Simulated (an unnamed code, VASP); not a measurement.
One calculation of PbO, two programs

The input INCAR:

```
SYSTEM = PbO
ALGO = Normal
DIPOL = 0.5 0.5 0.486
EDIFF = 1E-7
ENCUT = 520
GGA = PE
IDIPOL = 3
ISIF = 2
ISMEAR = 0
IVDW = 12
LASPH = .TRUE.
LCHARG = .TRUE.
LDIPOL = .TRUE.
LELF = .TRUE.
LREAL = Auto
LVACPOTAV = .TRUE.
LVHAR = .TRUE.
LWAVE = .FALSE.
NBANDS = 94
NELM = 60
PREC = Accurate
SIGMA = 0.05
```

Contents of KPOINTS:

```
k-points
0
G
  7 4 1
  0 0 0
```

Contents of POSCAR:

```
PbO
1.0
    4.0342385414      0.0000000000      0.0000000000
    0.0000000000      6.4191599925      0.0000000000
    0.0000000000      0.0000000000     26.8057848433
Pb O
8 8
Direct
    0.0000000000      0.0536306425      0.2797903529
    0.5000000000      0.5388279559      0.2826544385
    0.0000000000      0.4486030414      0.3968536199
    0.5000000000      0.9338003548      0.3997177055
    0.0000000000      0.8435754403      0.5139168870
    0.5000000000      0.3287727537      0.5167809726
    0.0000000000      0.2385478392      0.6309801540
    0.5000000000      0.7237451526      0.6338442397
    0.0000000000      0.3949723989      0.3104882124
    0.5000000000      0.5924585984      0.3690198460
    0.0000000000      0.7899447978      0.4275514795
    0.5000000000      0.9874309973      0.4860831130
    0.0000000000      0.1849171967      0.5446147466
    0.5000000000      0.3824033962      0.6031463801
    0.0000000000      0.5798895957      0.6616780136
    0.5000000000      0.7773757951      0.7202096471
```

Input for the unnamed code:

```yaml
crystal:
  lattice:
    - [4.0342385414, 0.0, 0.0]
    - [0.0, 6.4191599925, 0.0]
    - [0.0, 0.0, 26.8057848433]
  atoms:
    - { symbol: Pb, position: [0.0, 0.0536306425, 0.2797903529] }
    - { symbol: Pb, position: [0.5, 0.5388279559, 0.2826544385] }
    - { symbol: O, position: [0.0, 0.3949723989, 0.3104882124] }
    - { symbol: O, position: [0.5, 0.5924585984, 0.369019846] }
    - { symbol: Pb, position: [0.0, 0.4486030414, 0.3968536199] }
    - { symbol: Pb, position: [0.5, 0.9338003548, 0.3997177055] }
    - { symbol: O, position: [0.0, 0.7899447978, 0.4275514795] }
    - { symbol: O, position: [0.5, 0.9874309973, 0.486083113] }
    - { symbol: Pb, position: [0.0, 0.8435754403, 0.513916887] }
    - { symbol: Pb, position: [0.5, 0.3287727537, 0.5167809726] }
    - { symbol: O, position: [0.0, 0.1849171967, 0.5446147466] }
    - { symbol: O, position: [0.5, 0.3824033962, 0.6031463801] }
    - { symbol: Pb, position: [0.0, 0.2385478392, 0.630980154] }
    - { symbol: Pb, position: [0.5, 0.7237451526, 0.6338442397] }
    - { symbol: O, position: [0.0, 0.5798895957, 0.6616780136] }
    - { symbol: O, position: [0.5, 0.7773757951, 0.7202096471] }
basis:
  ecutwfc: 420
kpoints:
  mp_grid: { grid: [7, 4, 1] }
hamiltonian:
  xc: pbe
  dispersion: d3bj
scf:
  occupations: { method: gaussian, width: 0.05 }
output:
  forces: true
  eigenvalues: true
efield:
  axis: 3
  dipole_correction: true
  ramp_width: 0.04
```

Alike in both runs: task single point; functional PBE; dispersion D3(BJ); k mesh 7 × 4 × 1; occupations gaussian, width 0.05 eV; no spin polarisation.

|  | VASP | unnamed code |
| --- | --- | --- |
| version | VASP 6.6.1 | unnamed code |
| potentials or method | VASP PAW PBE potentials, release 64 (Pb_d, O) | scalar-relativistic, plane waves, PAW |
| plane-wave cutoff (eV) | 520 | 420 |
| valence electrons in the cell | 160 | 160 |

The unnamed code gave:

| Property | Result |
| --- | --- |
| gap on the k mesh at the Fermi level (eV) | none |
| rms of the force components (eV/Å) | 0.500 |
| work function, face that differs most (eV) | 3.35 |

**Question.** Estimate VASP's values.

**Answer.** gap on the k mesh at the Fermi level (eV): none; rms of the force components (eV/Å): 0.495; work function, face that differs most (eV): 3.35.

A gap of «none» marks a metal or a gap that the smearing closes.

Neither program's run includes spin-orbit coupling.

Time and hardware:

- unnamed code: 36 s of wall time on 4 threads of an Arm Neoverse V2, started by `dft run input.yaml --threads 4 --pin off --max-ram 10240MiB --backend cpu --events-out ev --progress --plain --runs-dir out`.

Each run was timed once on a host shared with other jobs, which can slow it. A time includes anything else that the run computed. The unnamed code was a development build.
